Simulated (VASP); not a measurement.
B:

```
CELL_PARAMETERS angstrom
-1.40625 1.40625 1.40625
1.40625 -1.40625 1.40625
1.40625 1.40625 -1.40625
ATOMIC_POSITIONS crystal
B 0.00000 0.00000 0.00000
```

This isn't the form of B at room conditions, which is rhombohedral.

- Program: VASP 6.6.1
- Task: relaxation of cell and atoms
- Functional: PBE
- Potentials or basis: VASP PAW PBE potentials, release 64 (B)
- Cutoff: 500 eV
- k mesh: 18 × 18 × 18
- Occupations: fermi-dirac, width 0.08 eV
- Spin: no spin polarisation

At the start: pressure -36.0 GPa; volume 11.12 Å³/atom.

How do energy, volume and symmetry change on relaxing?

Over 5 steps the energy falls by 950.9 meV/atom and the volume is 6.15 Å³/atom (-44.7 %); space group Im-3m (No. 229, to 0.1 Å) before and after.

The path:
| step | energy change (eV) | largest force (eV/Å) | pressure (GPa) | volume (Å³) |
| --- | --- | --- | --- | --- |
| 1 | 0.0000 | 0.0000 | -36.00 | 11.12 |
| 2 | -0.7940 | 0.0000 | -29.24 | 7.57 |
| 3 | -0.9468 | 0.0000 | -6.58 | 6.33 |
| 4 | -0.9503 | 0.0000 | 2.86 | 6.07 |
| 5 | -0.9509 | 0.0000 | -0.32 | 6.15 |

Final structure:
```
B
1.0
    -1.15415    1.15415    1.15415
     1.15415   -1.15415    1.15415
     1.15415    1.15415   -1.15415
B
1
Direct
  0.00000 0.00000 0.00000
```

Caveat: the volume moved by over 15 % at a fixed basis, so the end points are rough; an odd number of electrons without spin polarisation forces a metal; a magnetic or distorted state may lie lower.

Time and hardware: the PBE cell relaxation behind this took 19 s of wall time on one MPI rank of Intel Xeon 8481C. The command was `mpirun -np 1 vasp_std > vasp.out`. The host was shared with other jobs.
